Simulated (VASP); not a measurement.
Runs of VASP 6.6.1 on N. The structure is that of space group P6_3/mmc (No. 194), or close to it. The cells are those of the table. 

```tsv
cell	gap on the mesh (eV)	pressure (GPa)	moment (μB)
a = 3.629, b = 3.629, c = 5.654 Å, angles 90.0, 90.0, 120.0°, 2 atoms	3.78	(c)	6.00
a = 3.339, b = 3.339, c = 6.361 Å, angles 90.0, 90.0, 120.0°, 2 atoms	(b)	0.6	6.00
a = 3.629, b = 3.629, c = 5.419 Å, angles 90.0, 90.0, 120.0°, 2 atoms	3.63	0.4	6.00
a = 3.484, b = 3.484, c = 5.890 Å, angles 90.0, 90.0, 120.0°, 2 atoms	(a)	0.4	6.00
a = 3.484, b = 3.484, c = 5.654 Å, angles 90.0, 90.0, 120.0°, 2 atoms	3.54	0.5	6.00
```

Alike in all rows: task single point; level r2SCAN; potentials or basis VASP PAW PBE potentials, release 64 (N); spin collinear, ferromagnetic start; k mesh 6 × 6 × 4; cutoff (eV) 520; smearing gaussian 0.05 eV.

Question: Fill in the values left out.

Answer: (a) 3.64; (b) 3.47; (c) 0.3.

Caveats: the nearest neighbours stand farther apart than a usual bond; the PAW data sets were made with another functional, which shifts forces and pressure a little.

A k mesh can miss the band edges.

Time and hardware: 5 timed runs behind this (r2SCAN single point; inputs of 2 atoms) needed 80 s to 1.9 min of wall time each (median 92 s), on one MPI rank of Intel Xeon Platinum 8488C (Sapphire Rapids). Launch command: `mpirun -np 1 vasp_std > vasp.out`. The hosts were shared with other jobs, which can slow a run.
